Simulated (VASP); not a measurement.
# Rh in VASP: single point with RPBE

Aim: the single point of Rh with RPBE.

All numbers are computed with VASP 6.6.1; they aren't measurements. Logs are shortened: lines on timing, memory, paths and dates and some standing lists are left out, and cuts for length are marked.

### 1 The cell of the first run

The cell holds a slab with vacuum, 8 atoms: a = 5.450 Å, b = 2.725 Å, c = 23.674 Å, α = 90.00°, β = 90.00°, γ = 120.00°.

### 2 Single point, RPBE

INCAR reads:

```
SYSTEM = Rh
PREC = Accurate ; ENCUT = 520
EDIFF = 1E-7 ; ISMEAR = 0
SIGMA = 0.1 ; LREAL = .False.
LASPH = .True. ; NELM = 100
ALGO = Fast ; ISIF = 2
LWAVE = .False. ; LCHARG = .False.
LDIPOL = .True. ; IDIPOL = 3
DIPOL = 0.5 0.5 0.499 ; GGA = RP
NBANDS = 70
```

KPOINTS reads:

```
regular mesh
0
Gamma
  6 12 1
  0 0 0
```

POSCAR reads:

```
Rh
1.0
    5.4496802796      0.0000000000      0.0000000000
   -1.3624200699      2.3597807823      0.0000000000
    0.0000000000      0.0000000000     23.6744679731
Rh
8
Direct
    0.3333333333      0.3333333333      0.3590365794
    0.8333333333      0.3333333333      0.3590365794
    0.6666666667      0.6666666667      0.4530121931
    0.1666666667      0.6666666667      0.4530121931
   -0.0000000951     -0.0000000951      0.5448939773
    0.4999999049     -0.0000000951      0.5448939773
    0.3333333054      0.3333333054      0.6374294190
    0.8333333054      0.3333333054      0.6374294190
```

Potentials or basis: VASP PAW PBE potentials, release 64 (Rh_pv).

Command:

```bash
cat potpaw_PBE.64/Rh_pv/POTCAR > POTCAR
mpirun -np 1 vasp_std > vasp.out
```

OUTCAR:

```text
SYSTEM = Rh
   PREC = Accurate
   ENCUT = 520
   EDIFF = 1E-7
   ISMEAR = 0
   LREAL = .False.
   LASPH = .True.
   NELM = 100
   ISIF = 2
   GGA = RP

 ion  position               nearest neighbor table
   1  0.333  0.333  0.359-   4 2.72   4 2.72   3 2.72   2 2.72   2 2.72   2 2.72   2 2.72
   2  0.833  0.333  0.359-   3 2.72   3 2.72   4 2.72   1 2.72   1 2.72   1 2.72   1 2.72
   3  0.667  0.667  0.453-   5 2.68   6 2.68   6 2.68   2 2.72   2 2.72   1 2.72   4 2.72   4 2.72
                             4 2.72   4 2.72
   4  0.167  0.667  0.453-   6 2.68   5 2.68   5 2.68   1 2.72   1 2.72   2 2.72   3 2.72   3 2.72
                             3 2.72   3 2.72
   5  1.000  1.000  0.545-   3 2.68   4 2.68   4 2.68   8 2.70   8 2.70   7 2.70   6 2.72   6 2.72
                             6 2.72   6 2.72
   6  0.500  1.000  0.545-   4 2.68   3 2.68   3 2.68   7 2.70   7 2.70   8 2.70   5 2.72   5 2.72
                             5 2.72   5 2.72
   7  0.333  0.333  0.637-   6 2.70   6 2.70   5 2.70   8 2.72   8 2.72   8 2.72   8 2.72
   8  0.833  0.333  0.637-   5 2.70   5 2.70   6 2.70   7 2.72   7 2.72   7 2.72   7 2.72

  Warning from LATTYP: Monoclinic adjustment (A1->A3, A2->A1, A3->A2)!
  LATTYP: Found a simple orthorhombic cell.
 ALAT       =     2.7248401398
 B/A-ratio  =     1.7320508076
 C/A-ratio  =     8.6883878535

  Lattice vectors:

 A1 = (   1.3624200699,  -2.3597807823,   0.0000000000)
 A2 = (   4.0872602097,   2.3597807823,   0.0000000000)
 A3 = (   0.0000000000,   0.0000000000,  23.6744679731)

Analysis of symmetry for initial positions (statically):
=====================================================================
 Subroutine PRICEL returns following result:

  LATTYP: Found a hexagonal cell.
 ALAT       =     2.7248401398
 C/A-ratio  =     8.6883878534

  Lattice vectors:

 A1 = (   2.7248401398,   0.0000000000,   0.0000000000)
 A2 = (  -1.3624200699,   2.3597807823,   0.0000000000)
 A3 = (   0.0000000000,   0.0000000000,  23.6744679731)

   2 primitive cells build up your supercell.

 Routine SETGRP: Setting up the symmetry group for a
 simple orthorhombic supercell.

 Subroutine GETGRP returns: Found  2 space group operations
 (whereof  2 operations were pure point group operations)
 out of a pool of  8 trial point group operations.

The static configuration has the point symmetry C_1h.

Analysis of symmetry for dynamics (positions and initial velocities):
=====================================================================
 Subroutine PRICEL returns following result:

  LATTYP: Found a hexagonal cell.
 ALAT       =     2.7248401398
 C/A-ratio  =     8.6883878534

  Lattice vectors:

 A1 = (   2.7248401398,   0.0000000000,   0.0000000000)
 A2 = (  -1.3624200699,   2.3597807823,   0.0000000000)
 A3 = (   0.0000000000,   0.0000000000,  23.6744679731)

   2 primitive cells build up your supercell.

 Routine SETGRP: Setting up the symmetry group for a
 simple orthorhombic supercell.

 Subroutine GETGRP returns: Found  2 space group operations
 (whereof  2 operations were pure point group operations)
 out of a pool of  8 trial point group operations.

The dynamic configuration has the point symmetry C_1h.

 Subroutine INISYM returns: Found  2 space group operations
 (whereof  2 operations are pure point group operations),
 and found     2 'primitive' translations

----------------------------------------------------------------------------------------

                                     Primitive cell

  volume of cell :     152.2274

  direct lattice vectors                    reciprocal lattice vectors
     2.724840140  0.000000000  0.000000000     0.366994007  0.211884088  0.000000000
    -1.362420070  2.359780782  0.000000000     0.000000000  0.423768177  0.000000000
     0.000000000  0.000000000 23.674467973     0.000000000  0.000000000  0.042239598

  length of vectors
     2.724840140  2.724840140 23.674467973     0.423768177  0.423768177  0.042239598

  position of ions in fractional coordinates (direct lattice)
     0.666666667  0.333333333  0.359036579
     0.333333333  0.666666667  0.453012193
     0.999999810  0.999999905  0.544893977
     0.666666611  0.333333305  0.637429419

  ion indices of the primitive-cell ions
   primitive index   ion index
                 1           1
                 2           4
                 3           6
                 4           7

----------------------------------------------------------------------------------------

 KPOINTS: regular mesh

Automatic generation of k-mesh.
 Grid dimensions read from file:
 generate k-points for:    6   12    1

 Generating k-lattice:

  Cartesian coordinates                     Fractional coordinates (reciprocal lattice)
     0.030582834  0.017657007  0.000000000     0.166666667  0.000000000  0.000000000
     0.000000000  0.035314015  0.000000000     0.000000000  0.083333333  0.000000000
     0.000000000  0.000000000  0.042239598     0.000000000  0.000000000  1.000000000

  Length of vectors
     0.035314015  0.035314015  0.042239598

  Shift w.r.t. Gamma in fractional coordinates (k-lattice)
     0.000000000  0.000000000  0.000000000

 Subroutine IBZKPT returns following result:
 ===========================================

 Found     25 irreducible k-points:

 Following reciprocal coordinates:
            Coordinates               Weight
  0.000000  0.000000  0.000000      1.000000
  0.166667  0.000000  0.000000      2.000000
  0.333333  0.000000  0.000000      2.000000
  0.500000  0.000000  0.000000      1.000000
  0.000000  0.083333  0.000000      4.000000
  0.166667  0.083333  0.000000      4.000000
[... 16 lines left out ...]
  0.166667  0.500000  0.000000      2.000000
  0.333333  0.500000  0.000000      2.000000
   k-points           NKPTS =     25   k-points in BZ     NKDIM =     25   number of bands    NBANDS=     70
   number of dos      NEDOS =    301   number of ions     NIONS =      8
   total plane-waves  NPLWV = 151200
   dimension x,y,z NGX =    42 NGY =   20 NGZ =  180
   dimension x,y,z NGXF=    84 NGYF=   40 NGZF=  360
   ions per type =               8
   NGX,Y,Z   is equivalent  to a cutoff of  12.81, 12.20, 12.64 a.u.
   NGXF,Y,Z  is equivalent  to a cutoff of  25.62, 24.40, 25.28 a.u.
 SYSTEM =  Rh
   PREC   = accura    normal or accurate (medium, high low for compatibility)
   ISTART =      0    job   : 0-new  1-cont  2-samecut
   ICHARG =      2    charge: 1-file 2-atom 10-const
   ISPIN  =      1    spin polarized calculation?
   LNONCOLLINEAR =      F non collinear calculations
   LSORBIT =      F    spin-orbit coupling
   LASPH  =      T    aspherical Exc in radial PAW
   ENCUT  =  520.0 eV  38.22 Ry    6.18 a.u.  10.13  5.07 44.02*2*pi/ulx,y,z
   NELM   =    100;   NELMIN=  2; NELMDL= -5     # of ELM steps
   EDIFF  = 0.1E-06   stopping-criterion for ELM
   LREAL  =      F    real-space projection
   EDIFFG = 0.1E-05   stopping-criterion for IOM
   NSW    =      0    number of steps for IOM
   IBRION =     -1    ionic relax: 0-MD 1-quasi-New 2-CG
   NFREE  =      0    steps in history (QN), initial steepest desc. (CG)
   ISIF   =      2    stress and relaxation
   ISYM   =      2    0-nonsym 1-usesym 2-fastsym
   POTIM  = 0.5000    time-step for ionic-motion
   TEBEG  =    0.0;   TEEND  =   0.0 temperature during run
   PSTRESS=    0.0 pullay stress
   NELECT =     120.0000    total number of electrons
   NUPDOWN=      -1.0000    fix difference up-down
   EMIN   =  10.00;   EMAX   =-10.00  energy-range for DOS
   EFERMI =   0.00;   METHOD = LEGACY
   ISMEAR =     0;   SIGMA  =   0.10  broadening in eV -4-tet -1-fermi 0-gaus
   EFERMI_NEDOS =   21; number of points for ismear=-14 and -15
   IALGO  =     68    algorithm
   IMIX   =      4    mixing-type and parameters
     AMIX     =   0.40;   BMIX     =  1.00
     AMIX_MAG =   1.60;   BMIX_MAG =  1.00
  volume/ion in A,a.u.               =      38.06       256.82
  Fermi-wavevector in a.u.,A,eV,Ry     =   1.200312  2.268261 19.602590  1.440750
  Thomas-Fermi vector in A             =   2.336152
   LORBIT       =      0    0 simple, 1 ext, 2 COOP (PROOUT), +10 PAW based schemes
   GGA     = RP    functional components
   LHFCALC =     F    Hartree Fock is set to
   AEXX    =    0.0000 exact exchange contribution
   IVDW    =     0    specifies the selected vdW correction
   LEPSILON=     F    determine dielectric tensor
   LRPA    =     F    only Hartree local field effects (RPA)
 non-spin polarized calculation
 RMM-DIIS sequential band-by-band and
 Gauss-broadening in eV      SIGMA  =   0.10
  energy-cutoff  :      520.00
  volume of cell :      304.45
 maximum number of plane-waves:      8260
 NGX is ok and might be reduce to    42

 dipolmoment           0.000000      0.000000      0.000528 electrons x Angstroem

 number of electron     119.9999989 magnetization

 dipolmoment           0.000000      0.000000     -0.000993 electrons x Angstroem

 Free energy of the ion-electron system (eV)
  ---------------------------------------------------
  ext. energy  EPLUGINS =         0.00000000
  ---------------------------------------------------
  free energy    TOTEN  =       -50.07286849 eV

  energy without entropy =      -50.01459027  energy(sigma->0) =      -50.04372938

 E-fermi :   1.1727     XC(G=0):  -5.9070

 val. band max:        1.1631957141   @ k =   0.3333   0.4167   0.0000
 cond. band min:       1.1908837461   @ k =   0.3333   0.0000   0.0000
 fundamental gap:      0.0276880320
 Fermi energy:         1.1727447825

 k-point     1 :       0.0000    0.0000    0.0000
  band No.  band energies     occupation
      1     -45.8553      2.00000
      2     -45.8427      2.00000
      3     -45.8186      2.00000
      4     -45.6006      2.00000
      5     -45.5114      2.00000
      6     -45.4956      2.00000
[... 62 lines left out ...]
     69       2.3287      0.00000
     70       2.9847      0.00000
[... 1677 lines left out ...]
     69       5.7361      0.00000
     70       5.7361      0.00000

 [... further k-points ...]

------------------------ aborting loop because EDIFF is reached ----------------------------------------

 vacuum level on the upper side and lower side of the slab       (xc-potential included)        -0.070        -0.064

  FORCE on cell =-STRESS in cart. coord.  units (eV):
  Direction    XX          YY          ZZ          XY          YZ          ZX
  --------------------------------------------------------------------------------------
  -------------------------------------------------------------------------------------
  Total       -3.7203974     -3.7207787     -0.8359293      0.0003302      0.0000585      0.0001012
  in kB      -19.5783910    -19.5803977     -4.3990331      0.0017379      0.0003077      0.0005325
  external PRESSURE =     -14.5192739 kB  Pullay stress =       0.0000000 kB

 VOLUME and BASIS-vectors are now :
 -----------------------------------------------------------------------------
  energy-cutoff  :      520.00
  volume of cell :      304.45
      direct lattice vectors                 reciprocal lattice vectors
     5.449680280  0.000000000  0.000000000     0.183497003  0.105942044  0.000000000
    -1.362420070  2.359780782  0.000000000     0.000000000  0.423768177  0.000000000
     0.000000000  0.000000000 23.674467973     0.000000000  0.000000000  0.042239598

 POSITION                                       TOTAL-FORCE (eV/Angst)
 -----------------------------------------------------------------------------------
      1.36242      0.78659      8.50000         0.000145      0.000083      0.214837
      4.08726      0.78659      8.50000         0.000145      0.000083      0.214837
      2.72484      1.57319     10.72482        -0.000254     -0.000147     -0.235396
      0.00000      1.57319     10.72482        -0.000254     -0.000147     -0.235396
      4.08726      2.35978     12.90008        -0.000095     -0.000055      0.001407
      1.36242      2.35978     12.90008        -0.000095     -0.000055      0.001407
      1.36242      0.78659     15.09080         0.000205      0.000118      0.019152
      4.08726      0.78659     15.09080         0.000205      0.000118      0.019152
 -----------------------------------------------------------------------------------
    total drift:                                0.000713      0.000437      0.003558

  FREE ENERGIE OF THE ION-ELECTRON SYSTEM (eV)
  ---------------------------------------------------
  free  energy   TOTEN  =       -50.0728684930 eV

  energy  without entropy=      -50.0145902681  energy(sigma->0) =      -50.04372938

 vacuum level on the upper side and lower side of the slab         6.078         6.086
```

Wall time 31 min (1 thread of Intel Xeon 6975P-C (Granite Rapids), shared host); peak memory 0.61 GiB.

Results:

* Free energy: -50.0729 eV
* Largest force: 0.235 eV/Å
* Band gap on the k mesh: zero (bands 60 and 61 overlap by 1.28 eV)

Forces on the atoms (eV/Å):
```
Rh   0.000  0.000  0.215
Rh   0.000  0.000  0.215
Rh   0.000  0.000 -0.235
Rh   0.000  0.000 -0.235
Rh   0.000  0.000  0.001
Rh   0.000  0.000  0.001
Rh   0.000  0.000  0.019
Rh   0.000  0.000  0.019
```

Caveat: the PAW data sets were made with another functional, which shifts forces and pressure a little.

The gap in the log of VASP goes by the Fermi energy; the results here count the filled bands.